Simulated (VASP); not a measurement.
Write the native input for VASP 6.6.1 that does the following.

- Task: single point
- Functional: r2SCAN
- Potentials or basis: VASP PAW PBE potentials, release 64 (B, As)
- Cutoff: 460 eV
- k mesh: 12 × 12 × 1
- Occupations: gaussian, width 0.01 eV
- Spin: no spin polarisation
- Dipole correction: yes
- Further INCAR settings: ALGO = Normal; EDIFF = 1e-06; NBANDS = 11

System: BAs, a slab with vacuum.

```
B As
1.0
     3.46668    0.00000    0.00000
    -1.73334    3.00223    0.00000
     0.00000    0.00000   24.60000
B As
1 1
Cartesian
  0.0000 2.0015 8.2000
  1.7333 1.0007 8.2000
```

This cell differs from its parent crystal: strain +3.0%.

One way to write it, as run:

POSCAR

```
BAs
1.0
    3.4666808491      0.0000000000      0.0000000000
   -1.7333404245      3.0022336822      0.0000000000
    0.0000000000      0.0000000000     24.6000000000
B As
1 1
Direct
    0.3333333333      0.6666666667      0.3333333333
    0.6666666667      0.3333333333      0.3333333333
```

INCAR.step1

```
PREC = Accurate
ENCUT = 460
ISMEAR = 0
SIGMA = 0.01
LREAL = F
LASPH = T
NELM = 120
LDIPOL = T
IDIPOL = 3
DIPOL = 0.5 0.5 0.333
NBANDS = 11
GGA = PE
ALGO = Normal
EDIFF = 1E-5
LWAVE = T
LCHARG = F
GGA_COMPAT = F
NELMDL = -8
```

INCAR.step2

```
PREC = Accurate
ENCUT = 460
EDIFF = 1E-6
ISMEAR = 0
SIGMA = 0.01
LREAL = F
LASPH = T
NELM = 120
ALGO = Normal
ISIF = 2
LWAVE = F
LCHARG = F
LDIPOL = T
IDIPOL = 3
DIPOL = 0.5 0.5 0.333
METAGGA = R2SCAN
LMIXTAU = T
NBANDS = 11
ISTART = 1
GGA_COMPAT = F
```

KPOINTS

```
Automatic mesh
0
Gamma
  12 12 1
```

Potentials or basis: VASP PAW PBE potentials, release 64 (B, As).

Launch:

```sh
$ cat potpaw_PBE.64/B/POTCAR potpaw_PBE.64/As/POTCAR > POTCAR
$ cp INCAR.step1 INCAR
$ mpirun -np 1 vasp_std > vasp.out
$ cp INCAR.step2 INCAR
$ mpirun -np 1 vasp_std > vasp.out
```

Results of the run:

The band gap on the k mesh is 1.04 eV.

Caveat: the cell differs from its parent crystal (strain +3.0%).

Wall time 2.2 min on 1 thread of Intel(R) Xeon(R) Processor (Emerald Rapids) (shared host), peak memory 0.37 GiB.
